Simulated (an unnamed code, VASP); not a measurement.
# Sn2C3: VASP beside the unnamed code

The input INCAR:

```
SYSTEM = Sn2C3
PREC = Accurate
ENCUT = 600
EDIFF = 1E-7
ISMEAR = 0
SIGMA = 0.2
LREAL = .FALSE.
LASPH = .TRUE.
NELM = 120
ALGO = Normal
ISIF = 3
LWAVE = .FALSE.
LCHARG = .FALSE.
GGA = PE
IBRION = 2
NSW = 36
EDIFFG = -0.08
GGA_COMPAT = .FALSE.
NELMIN = 4
```

File KPOINTS:

```
Automatic mesh
0
G
  4 4 3
  0 0 0
```

The input POSCAR:

```
Sn2C3
1.0
    3.9126442900      0.0000000000      0.0000000000
    0.0000000000      4.2315701700      0.0000000000
    0.0000000000      0.0000000000      5.7700154700
Sn C
2 3
Direct
    0.0000000000      0.0000000000      0.2890186100
    0.0000000000      0.0000000000      0.7109813900
    0.0000000000      0.6732521500      0.0000000000
    0.0000000000      0.3267478500      0.0000000000
    0.5000000000      0.5000000000      0.5000000000
```

Input for the unnamed code:

```yaml
crystal:
  lattice:
    - [3.91264429, 0.0, 0.0]
    - [0.0, 4.23157017, 0.0]
    - [0.0, 0.0, 5.77001547]
  atoms:
    - { symbol: Sn, position: [0.0, 0.0, 0.28901861] }
    - { symbol: Sn, position: [0.0, 0.0, 0.71098139] }
    - { symbol: C, position: [0.0, 0.67325215, 0.0] }
    - { symbol: C, position: [0.0, 0.32674785, 0.0] }
    - { symbol: C, position: [0.5, 0.5, 0.5] }
basis:
  ecutwfc: 420
kpoints:
  mp_grid: { grid: [4, 4, 3] }
hamiltonian:
  xc: pbe
scf:
  occupations: { method: gaussian, width: 0.2 }
  lower_state_search: "off"
output:
  forces: true
  stress: true
  eigenvalues: true
relax:
  adjacent_minimum: "off"
  f_tol: 0.08
  max_steps: 16
  cell: { stress_tol: 0.8 }
```

Alike in both runs: task relaxation of cell and atoms; functional PBE; k mesh 4 × 4 × 3; occupations gaussian, width 0.2 eV; no spin polarisation.

|  | VASP | unnamed code |
| --- | --- | --- |
| version | VASP 6.6.1 | unnamed code |
| potentials or method | VASP PAW PBE potentials, release 64 (Sn_d, C), cutoff 600 eV | scalar-relativistic, plane waves, PAW |
| valence electrons in the cell | 40 | 40 |

|  | VASP | unnamed code | unnamed code less VASP |
| --- | --- | --- | --- |
| gap on the k mesh at the Fermi level, each at its own relaxed structure (eV) | none | none | - |
| relaxed volume (Å³/atom) | 16.16 | 16.19 | +0.037 |
| relaxed length of the cell vector where the two differ most in proportion (Å) | 3.082 | 3.099 | +0.0172 |

A gap of «none» marks a metal or a gap that the smearing closes.

The k mesh is coarse, so the values compare programs but aren't converged. Noted on VASP's run: the volume moved by over 15 %.

How long it took:

- unnamed code: 85 s of wall time on 1 thread of an Intel Xeon at 2.5 GHz (Skylake/Cascade Lake), started by `dft run input.yaml --threads 1 --pin off --max-ram 2560MiB --backend cpu --events-out ev --progress --plain --runs-dir out`.

Each time is that of a single run on a shared host, so it is rough. The unnamed code's time covers its whole relaxation, of 9 steps. The unnamed code was a development build.
